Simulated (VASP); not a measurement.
Here is a VASP 6.6.1 calculation.

INCAR

```
PREC     = Accurate       # precision mode
ENCUT    = 400            # plane-wave cutoff, eV
EDIFF    = 1E-6           # SCF threshold, eV
ISMEAR   = 0              # smearing method
SIGMA    = 0.02           # smearing width, eV
LREAL    = False          # projectors in reciprocal space
LASPH    = True           # aspherical terms in the spheres
NELM     = 120            # most SCF steps
ALGO     = Normal         # electronic algorithm
ISIF     = 2              # what is computed and relaxed
LWAVE    = False          # write WAVECAR
LCHARG   = False          # write CHGCAR
LDIPOL   = True         
IDIPOL   = 3            
DIPOL    = 0.5 0.5 0.501
GGA      = CA             # functional
NBANDS   = 20             # bands
GGA_COMPAT= False        
NELMDL   = -8
```

File KPOINTS:

```
Automatic mesh
0
Gamma
  12 12 1
```

File POSCAR:

```
MoSeS
1.0
    3.2512252150      0.0000000000      0.0000000000
   -1.6256126070      2.8156436300      0.0000000000
    0.0000000000      0.0000000000     26.4637467560
Mo Se S
1 1 1
Direct
    0.0000000000      0.0000000000      0.5033200088
    0.3333333333      0.6666666667      0.4389377210
    0.3333333333      0.6666666667      0.5610622790
```

Potentials or basis: VASP PAW LDA potentials, release 64 (Mo_sv, Se, S).

Command:

```sh
$ cat potpaw_LDA.64/Mo_sv/POTCAR potpaw_LDA.64/Se/POTCAR potpaw_LDA.64/S/POTCAR > POTCAR
$ mpirun -np 1 vasp_std > vasp.out
```

What does it give for the largest force?

0.589 eV/Å.

Predict the band gap on the k mesh.

1.55 eV (least direct gap 1.57 eV).

Forces in eV/Å, atoms in the order of the input:
```
Mo   0.000  0.000  0.007
Se   0.000  0.000  0.582
S    0.000  0.000 -0.589
```

The LDA single point behind this (3 atoms in its input) needed 74 s of wall time on one MPI rank of Intel Xeon Platinum 8488C (Sapphire Rapids). The host was shared with other jobs.
